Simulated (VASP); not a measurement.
# P in VASP: further runs

Runs on P. Level: r2SCAN. Tasks: single point.

Program: VASP 6.6.1. These are calculated values, not measurements. Logs are shortened: lines on timing, memory, paths and dates and some standing lists are left out, and cuts for length are marked.

## (1) The cell of the first run

The cell holds a slab with vacuum, 2 atoms: a = 3.407 Å, b = 3.407 Å, c = 28.000 Å, α = 90.00°, β = 90.00°, γ = 120.00°.

## (2) Single point, r2SCAN

Input file POSCAR:

```
P
1.0
    3.4070000000      0.0000000000      0.0000000000
   -1.7035000000      2.9505485507      0.0000000000
    0.0000000000      0.0000000000     28.0000000000
P
2
Direct
    0.3333333333      0.6666666667      0.5280892857
    0.6666666667      0.3333333333      0.4719107143
```

Input file INCAR.step1:

```
  PREC = Accurate
  ENCUT = 520
  ISMEAR = 0
  SIGMA = 0.02
  LREAL = False
  LASPH = True
  NELM = 60
  LDIPOL = True
  IDIPOL = 3
  DIPOL = 0.5 0.5 0.500
  NBANDS = 12
  GGA = PE
  ALGO = Normal
  EDIFF = 1E-4
  LWAVE = True
  LCHARG = False
```

Input file INCAR.step2:

```
  PREC = Accurate
  ENCUT = 520
  EDIFF = 1E-6
  ISMEAR = 0
  SIGMA = 0.02
  LREAL = False
  LASPH = True
  NELM = 60
  ALGO = Normal
  ISIF = 2
  LWAVE = False
  LCHARG = True
  LDIPOL = True
  IDIPOL = 3
  DIPOL = 0.5 0.5 0.500
  METAGGA = R2SCAN
  LMIXTAU = True
  LELF = True
  LVHAR = True
  LVACPOTAV = True
  NBANDS = 12
  ISTART = 1
```

Input file KPOINTS:

```
Automatic mesh
0
Gamma
  9 9 1
```

Potentials or basis: VASP PAW PBE potentials, release 64 (P).

On the command line:

```bash
> cat potpaw_PBE.64/P/POTCAR > POTCAR
> cp INCAR.step1 INCAR
> mpirun -np 1 vasp_std > vasp.out
> cp INCAR.step2 INCAR
> mpirun -np 1 vasp_std > vasp.out
```

OUTCAR:

```text
PREC = Accurate
   ENCUT = 520
   EDIFF = 1E-6
   ISMEAR = 0
   LREAL = False
   LASPH = True
   NELM = 60
   ISIF = 2
   METAGGA = R2SCAN
   ISTART = 1

 ion  position               nearest neighbor table
   1  0.333  0.667  0.528-   2 2.52   2 2.52   2 2.52
   2  0.667  0.333  0.472-   1 2.52   1 2.52   1 2.52

  LATTYP: Found a hexagonal cell.
 ALAT       =     3.4070000000
 C/A-ratio  =     8.2183739360

  Lattice vectors:

 A1 = (   3.4070000000,   0.0000000000,   0.0000000000)
 A2 = (  -1.7035000000,   2.9505485507,   0.0000000000)
 A3 = (   0.0000000000,   0.0000000000,  28.0000000000)

Analysis of symmetry for initial positions (statically):
=====================================================================
 Subroutine PRICEL returns:
 Original cell was already a primitive cell.

 Routine SETGRP: Setting up the symmetry group for a
 hexagonal supercell.

 Subroutine GETGRP returns: Found 12 space group operations
 (whereof 12 operations were pure point group operations)
 out of a pool of 24 trial point group operations.

The static configuration has the point symmetry D_3d.

Analysis of symmetry for dynamics (positions and initial velocities):
=====================================================================
 Subroutine PRICEL returns:
 Original cell was already a primitive cell.

 Routine SETGRP: Setting up the symmetry group for a
 hexagonal supercell.

 Subroutine GETGRP returns: Found 12 space group operations
 (whereof 12 operations were pure point group operations)
 out of a pool of 24 trial point group operations.

The dynamic configuration has the point symmetry D_3d.

 Subroutine INISYM returns: Found 12 space group operations
 (whereof 12 operations are pure point group operations),
 and found     1 'primitive' translations

----------------------------------------------------------------------------------------

                                     Primitive cell

  volume of cell :     281.4705

  direct lattice vectors                    reciprocal lattice vectors
     3.407000000  0.000000000  0.000000000     0.293513355  0.169460014  0.000000000
    -1.703500000  2.950548551  0.000000000     0.000000000  0.338920029  0.000000000
     0.000000000  0.000000000 28.000000000     0.000000000  0.000000000  0.035714286

  length of vectors
     3.407000000  3.407000000 28.000000000     0.338920029  0.338920029  0.035714286

  position of ions in fractional coordinates (direct lattice)
     0.333333333  0.666666667  0.528089286
     0.666666667  0.333333333  0.471910714

  ion indices of the primitive-cell ions
   primitive index   ion index
                 1           1
[... 80 lines left out ...]
     AMIX_MAG =   1.60;   BMIX_MAG =  1.00
  volume/ion in A,a.u.               =     140.74       949.73
  Fermi-wavevector in a.u.,A,eV,Ry     =   0.538184  1.017020  3.940814  0.289642
  Thomas-Fermi vector in A             =   1.564297
   LORBIT       =      0    0 simple, 1 ext, 2 COOP (PROOUT), +10 PAW based schemes
   METAGGA = R2SCAN    functional components
   LHFCALC =     F    Hartree Fock is set to
   AEXX    =    0.0000 exact exchange contribution
   IVDW    =     0    specifies the selected vdW correction
   LEPSILON=     F    determine dielectric tensor
   LRPA    =     F    only Hartree local field effects (RPA)
 non-spin polarized calculation
 Gauss-broadening in eV      SIGMA  =   0.02
  energy-cutoff  :      520.00
  volume of cell :      281.47
 maximum number of plane-waves:      7621
 NGX is ok and might be reduce to    28

 dipolmoment           0.000000      0.000000      0.000000 electrons x Angstroem

 number of electron      10.0000000 magnetization

 dipolmoment           0.000000      0.000000     -0.000000 electrons x Angstroem

 Free energy of the ion-electron system (eV)
  ---------------------------------------------------
  ext. energy  EPLUGINS =         0.00000000
  ---------------------------------------------------
  free energy    TOTEN  =       -16.79532469 eV

  energy without entropy =      -16.79532469  energy(sigma->0) =      -16.79532469

 E-fermi :  -3.1267     XC(G=0):  -1.8483

 val. band max:       -3.2749925300   @ k =   0.0000   0.0000   0.0000
 cond. band min:      -2.7262366190   @ k =   0.3333   0.3333   0.0000
 fundamental gap:      0.5487559110
 Fermi energy:        -3.1267294592

 k-point     1 :       0.0000    0.0000    0.0000
  band No.  band energies     occupation
      1     -17.2228      2.00000
      2     -11.6396      2.00000
      3      -5.5036      2.00000
      4      -3.2750      2.00000
      5      -3.2750      2.00000
      6      -0.4823      0.00000
      7      -0.3208      0.00000
      8      -0.3208      0.00000
      9       1.4353      0.00000
     10       1.4611      0.00000
     11       1.7656      0.00000
     12       2.0114      0.00000
[... 151 lines left out ...]
 k-point    12 :       0.3333    0.3333    0.0000
  band No.  band energies     occupation
      1     -13.2516      2.00000
      2     -13.2516      2.00000
      3      -8.1214      2.00000
      4      -6.3159      2.00000
      5      -6.3159      2.00000
      6      -2.7262      0.00000
      7      -0.1508      0.00000
      8      -0.1508      0.00000
      9       4.3712      0.00000
     10       6.1936      0.00000
     11       6.1936      0.00000
     12       6.7314      0.00000

------------------------ aborting loop because EDIFF is reached ----------------------------------------

 vacuum level on the upper side and lower side of the slab       (xc-potential included)        -0.071        -0.071

  FORCE on cell =-STRESS in cart. coord.  units (eV):
  Direction    XX          YY          ZZ          XY          YZ          ZX
  --------------------------------------------------------------------------------------
  -------------------------------------------------------------------------------------
  Total       -2.2603356     -2.2603356     -7.2309245      0.0000000      0.0000000      0.0000000
  in kB      -12.8662086    -12.8662086    -41.1596314      0.0000000      0.0000000      0.0000000
  external PRESSURE =     -22.2973495 kB  Pullay stress =       0.0000000 kB

 VOLUME and BASIS-vectors are now :
 -----------------------------------------------------------------------------
  energy-cutoff  :      520.00
  volume of cell :      281.47
      direct lattice vectors                 reciprocal lattice vectors
     3.407000000  0.000000000  0.000000000     0.293513355  0.169460014  0.000000000
    -1.703500000  2.950548551  0.000000000     0.000000000  0.338920029  0.000000000
     0.000000000  0.000000000 28.000000000     0.000000000  0.000000000  0.035714286

 POSITION                                       TOTAL-FORCE (eV/Angst)
 -----------------------------------------------------------------------------------
     -0.00000      1.96703     14.78650        -0.000000     -0.000000     -4.589809
      1.70350      0.98352     13.21350         0.000000      0.000000      4.589809
 -----------------------------------------------------------------------------------
    total drift:                                0.000000     -0.000000     -0.000000

  FREE ENERGIE OF THE ION-ELECTRON SYSTEM (eV)
  ---------------------------------------------------
  free  energy   TOTEN  =       -16.7953246921 eV

  energy  without entropy=      -16.7953246921  energy(sigma->0) =      -16.79532469

 vacuum level on the upper side and lower side of the slab         1.486         1.486
```

OUTCAR.step1:

```text
PREC = Accurate
   ENCUT = 520
   ISMEAR = 0
   LREAL = False
   LASPH = True
   NELM = 60
   GGA = PE
   EDIFF = 1E-4

 ion  position               nearest neighbor table
[... 388 lines left out ...]
      1.70350      0.98352     13.21350        -0.000000     -0.000000      4.182913
 -----------------------------------------------------------------------------------
    total drift:                                0.000000     -0.000000      0.000000

  FREE ENERGIE OF THE ION-ELECTRON SYSTEM (eV)
  ---------------------------------------------------
  free  energy   TOTEN  =        -9.8261308041 eV

  energy  without entropy=       -9.8261308041  energy(sigma->0) =       -9.82613080

 vacuum level on the upper side and lower side of the slab         1.469         1.469
```

Run time: 4.7 min. Hardware: 1 thread of Intel Xeon 8481C, shared host; peak memory 0.42 GiB.

Results:

* Free energy: -16.7953 eV
* Largest force: 4.590 eV/Å
* Band gap on the k mesh: 0.55 eV (least direct gap 2.44 eV)
* Ionisation potential of the upper face: 4.76 eV

Forces in eV/Å, atoms in the order of the input:
```
P    0.000  0.000 -4.590
P    0.000  0.000  4.590
```

Caveat: the PAW data sets were made with another functional, which shifts forces and pressure a little.

## (3) Single point, r2SCAN

This run uses another cell than the first one.

Input file POSCAR:

```
P
1.0
    3.4700000000      0.0000000000      0.0000000000
   -1.7350000000      3.0051081511      0.0000000000
    0.0000000000      0.0000000000     28.0000000000
P
2
Direct
    0.3333333333      0.6666666667      0.5046785714
    0.6666666667      0.3333333333      0.4953214286
```

Input file INCAR.step1:

```
ALGO = Normal ; DIPOL = 0.5 0.5 0.500
EDIFF = 1E-4 ; ENCUT = 520
GGA = PE ; IDIPOL = 3
ISMEAR = 0 ; LASPH = True
LCHARG = False ; LDIPOL = True
LREAL = False ; LWAVE = True
NBANDS = 12 ; NELM = 80
PREC = Accurate ; SIGMA = 0.02
```

Input file INCAR.step2:

```
ALGO = Normal ; DIPOL = 0.5 0.5 0.500
EDIFF = 1E-6 ; ENCUT = 520
IDIPOL = 3 ; ISIF = 2
ISMEAR = 0 ; ISTART = 1
LASPH = True ; LCHARG = False
LDIPOL = True ; LMIXTAU = True
LREAL = False ; LWAVE = False
METAGGA = R2SCAN ; NBANDS = 12
NELM = 80 ; PREC = Accurate
SIGMA = 0.02
```

Input file KPOINTS:

```
k-points
0
Gamma
  9 9 1
```

Potentials or basis: VASP PAW PBE potentials, release 64 (P).

On the command line:

```bash
> cat potpaw_PBE.64/P/POTCAR > POTCAR
> cp INCAR.step1 INCAR
> mpirun -np 1 vasp_std > vasp.out
> cp INCAR.step2 INCAR
> mpirun -np 1 vasp_std > vasp.out
```

Run time: 4.7 min. Hardware: 1 thread of Intel Xeon 8481C, shared host; peak memory 0.42 GiB.

It converged, with:

```
Free energy            : -15.6566 eV
Largest force          : 1.356 eV/Å
Band gap on the k mesh : zero (bands 5 and 6 overlap by 1.89 eV)
```

Forces in eV/Å, atoms in the order of the input:
```
P    0.000  0.000  1.356
P    0.000  0.000 -1.356
```

Levels at points of the mesh, in eV from the Fermi level:
| k point | band 2 | band 3 | band 4 | band 5 | band 6 | band 7 | band 8 | band 9 |
| --- | --- | --- | --- | --- | --- | --- | --- | --- |
| (0.00, 0.00, 0.00) | -6.32 | -5.37 | -5.37 | -0.44 | 0.89 | 0.89 | 2.29 | 4.38 |

Caveat: the PAW data sets were made with another functional, which shifts forces and pressure a little.

## (4) Single point, r2SCAN

Input file POSCAR:

```
P
1.0
    3.4070000000      0.0000000000      0.0000000000
   -1.7035000000      2.9505485507      0.0000000000
    0.0000000000      0.0000000000     28.0000000000
P
2
Direct
    0.3333333333      0.6666666667      0.5046785714
    0.6666666667      0.3333333333      0.4953214286
```

Input file INCAR.step1:

```
SYSTEM = P
ALGO     = Normal         ! electronic algorithm
DIPOL    = 0.5 0.5 0.500
EDIFF    = 1E-4           ! SCF threshold, eV
ENCUT    = 520            ! plane-wave cutoff, eV
GGA      = PE             ! functional
IDIPOL   = 3            
ISMEAR   = 0              ! smearing method
LASPH    = .TRUE.         ! aspherical terms in the spheres
LCHARG   = .FALSE.        ! write CHGCAR
LDIPOL   = .TRUE.       
LREAL    = .FALSE.        ! projectors in reciprocal space
LWAVE    = .TRUE.         ! write WAVECAR
NBANDS   = 12             ! bands
NELM     = 100            ! most SCF steps
PREC     = Accurate       ! precision mode
SIGMA    = 0.02           ! smearing width, eV
```

Input file INCAR.step2:

```
SYSTEM = P
ALGO     = Normal         ! electronic algorithm
DIPOL    = 0.5 0.5 0.500
EDIFF    = 1E-7           ! SCF threshold, eV
ENCUT    = 520            ! plane-wave cutoff, eV
IDIPOL   = 3            
ISIF     = 2              ! what is computed and relaxed
ISMEAR   = 0              ! smearing method
ISTART   = 1            
LASPH    = .TRUE.         ! aspherical terms in the spheres
LCHARG   = .FALSE.        ! write CHGCAR
LDIPOL   = .TRUE.       
LMIXTAU  = .TRUE.       
LREAL    = .FALSE.        ! projectors in reciprocal space
LWAVE    = .FALSE.        ! write WAVECAR
METAGGA  = R2SCAN         ! meta-GGA
NBANDS   = 12             ! bands
NELM     = 100            ! most SCF steps
PREC     = Accurate       ! precision mode
SIGMA    = 0.02           ! smearing width, eV
```

Input file KPOINTS:

```
k-points
0
G
  9 9 1
  0 0 0
```

Potentials or basis: VASP PAW PBE potentials, release 64 (P).

On the command line:

```bash
> cat potpaw_PBE.64/P/POTCAR > POTCAR
> cp INCAR.step1 INCAR
> mpirun -np 1 vasp_std > vasp.out
> cp INCAR.step2 INCAR
> mpirun -np 1 vasp_std > vasp.out
```

OUTCAR:

```text
SYSTEM = P
   EDIFF = 1E-7
   ENCUT = 520
   ISIF = 2
   ISMEAR = 0
   ISTART = 1
   LASPH = .TRUE.
   LREAL = .FALSE.
   METAGGA = R2SCAN
   NELM = 100
   PREC = Accurate

 ion  position               nearest neighbor table
   1  0.333  0.667  0.505-   2 1.98   2 1.98   2 1.98
   2  0.667  0.333  0.495-   1 1.98   1 1.98   1 1.98

  LATTYP: Found a hexagonal cell.
 ALAT       =     3.4070000000
 C/A-ratio  =     8.2183739360

  Lattice vectors:

 A1 = (   3.4070000000,   0.0000000000,   0.0000000000)
 A2 = (  -1.7035000000,   2.9505485507,   0.0000000000)
 A3 = (   0.0000000000,   0.0000000000,  28.0000000000)

Analysis of symmetry for initial positions (statically):
=====================================================================
 Subroutine PRICEL returns:
 Original cell was already a primitive cell.

 Routine SETGRP: Setting up the symmetry group for a
 hexagonal supercell.

 Subroutine GETGRP returns: Found 12 space group operations
 (whereof 12 operations were pure point group operations)
 out of a pool of 24 trial point group operations.

[... 169 lines left out ...]
      7      -1.9539      0.00000
      8      -0.6831      0.00000
      9       1.4278      0.00000
     10       1.5023      0.00000
     11       1.9716      0.00000
     12       1.9970      0.00000
[... 151 lines left out ...]
 k-point    12 :       0.3333    0.3333    0.0000
  band No.  band energies     occupation
      1     -16.4021      2.00000
      2     -16.4021      2.00000
      3     -12.1266      2.00000
      4      -5.3006      2.00000
      5      -5.3006      2.00000
      6       0.6059      0.00000
      7       1.4528      0.00000
      8       2.3938      0.00000
      9       2.3938      0.00000
     10       5.3533      0.00000
     11       5.3533      0.00000
     12       6.5714      0.00000

------------------------ aborting loop because EDIFF is reached ----------------------------------------

 vacuum level on the upper side and lower side of the slab       (xc-potential included)        -0.008        -0.008

  FORCE on cell =-STRESS in cart. coord.  units (eV):
  Direction    XX          YY          ZZ          XY          YZ          ZX
  --------------------------------------------------------------------------------------
  -------------------------------------------------------------------------------------
  Total        8.3869602      8.3869602      0.3991382     -0.0000000     -0.0000000      0.0000000
  in kB       47.7399803     47.7399803      2.2719616     -0.0000000     -0.0000000      0.0000000
  external PRESSURE =      32.5839741 kB  Pullay stress =       0.0000000 kB

 VOLUME and BASIS-vectors are now :
 -----------------------------------------------------------------------------
  energy-cutoff  :      520.00
  volume of cell :      281.47
      direct lattice vectors                 reciprocal lattice vectors
     3.407000000  0.000000000  0.000000000     0.293513355  0.169460014  0.000000000
    -1.703500000  2.950548551  0.000000000     0.000000000  0.338920029  0.000000000
     0.000000000  0.000000000 28.000000000     0.000000000  0.000000000  0.035714286

 POSITION                                       TOTAL-FORCE (eV/Angst)
 -----------------------------------------------------------------------------------
     -0.00000      1.96703     14.13100        -0.000000      0.000000      1.569107
      1.70350      0.98352     13.86900         0.000000     -0.000000     -1.569107
 -----------------------------------------------------------------------------------
    total drift:                                0.000000      0.000000     -0.000000

  FREE ENERGIE OF THE ION-ELECTRON SYSTEM (eV)
  ---------------------------------------------------
  free  energy   TOTEN  =       -15.3971404831 eV

  energy  without entropy=      -15.3971404704  energy(sigma->0) =      -15.39714048

 vacuum level on the upper side and lower side of the slab         1.435         1.435
```

OUTCAR.step1:

```text
SYSTEM = P
   EDIFF = 1E-4
   ENCUT = 520
   GGA = PE
   ISMEAR = 0
   LASPH = .TRUE.
   LREAL = .FALSE.
   NELM = 100
   PREC = Accurate

[... 391 lines left out ...]
      1.70350      0.98352     13.86900        -0.000000     -0.000000     -1.680582
 -----------------------------------------------------------------------------------
    total drift:                               -0.000000      0.000000     -0.000000

  FREE ENERGIE OF THE ION-ELECTRON SYSTEM (eV)
  ---------------------------------------------------
  free  energy   TOTEN  =        -8.2475829623 eV

  energy  without entropy=       -8.2475829623  energy(sigma->0) =       -8.24758296

 vacuum level on the upper side and lower side of the slab         1.432         1.432
```

OSZICAR.step1:

```text
N       E                     dE             d eps       ncg     rms          rms(c)
DAV:   1     0.734592899400E+02    0.73459E+02   -0.28605E+03   288   0.522E+02
DAV:   2    -0.620574635003E+00   -0.74080E+02   -0.65416E+02   440   0.104E+02
DAV:   3    -0.838166520705E+01   -0.77611E+01   -0.76225E+01   412   0.416E+01
DAV:   4    -0.853014307276E+01   -0.14848E+00   -0.14826E+00   428   0.697E+00
DAV:   5    -0.853150755707E+01   -0.13645E-02   -0.13642E-02   408   0.604E-01    0.112E+01
DAV:   6    -0.833901642478E+01    0.19249E+00   -0.13177E-01   368   0.170E+00    0.675E+00
DAV:   7    -0.825004078209E+01    0.88976E-01   -0.26462E-01   368   0.243E+00    0.328E-01
DAV:   8    -0.824747303755E+01    0.25677E-02   -0.17737E-02   376   0.713E-01    0.195E-01
DAV:   9    -0.824715033440E+01    0.32270E-03   -0.56276E-04   408   0.141E-01    0.154E-01
DAV:  10    -0.824684412169E+01    0.30621E-03   -0.15337E-04   360   0.531E-02    0.684E-02
DAV:  11    -0.824652057136E+01    0.32355E-03   -0.46772E-04   352   0.812E-02    0.438E-02
DAV:  12    -0.824690593609E+01   -0.38536E-03   -0.37039E-05   312   0.372E-02    0.359E-02
DAV:  13    -0.824720664409E+01   -0.30071E-03   -0.13820E-04   360   0.418E-02    0.299E-02
DAV:  14    -0.824734443494E+01   -0.13779E-03   -0.11432E-05   396   0.130E-02    0.164E-02
DAV:  15    -0.824751713779E+01   -0.17270E-03   -0.84137E-06   352   0.103E-02    0.103E-02
DAV:  16    -0.824758296231E+01   -0.65825E-04   -0.34721E-06   336   0.652E-03
   1 F= -.82475830E+01 E0= -.82475830E+01  d E =-.195924E-16
```

Run time: 3.9 min. Hardware: 1 thread of Intel Xeon 8481C, shared host; peak memory 0.42 GiB.

What came out:

- Free energy: -15.3971 eV
- Largest force: 1.569 eV/Å
- Band gap on the k mesh: zero (bands 5 and 6 overlap by 2.01 eV)

Forces on the atoms (eV/Å):
```
P    0.000  0.000  1.569
P    0.000  0.000 -1.569
```

Caveat: the PAW data sets were made with another functional, which shifts forces and pressure a little.

(Part 1 of 2 ends here.)

The gap in the log of VASP goes by the Fermi energy; the results here count the filled bands.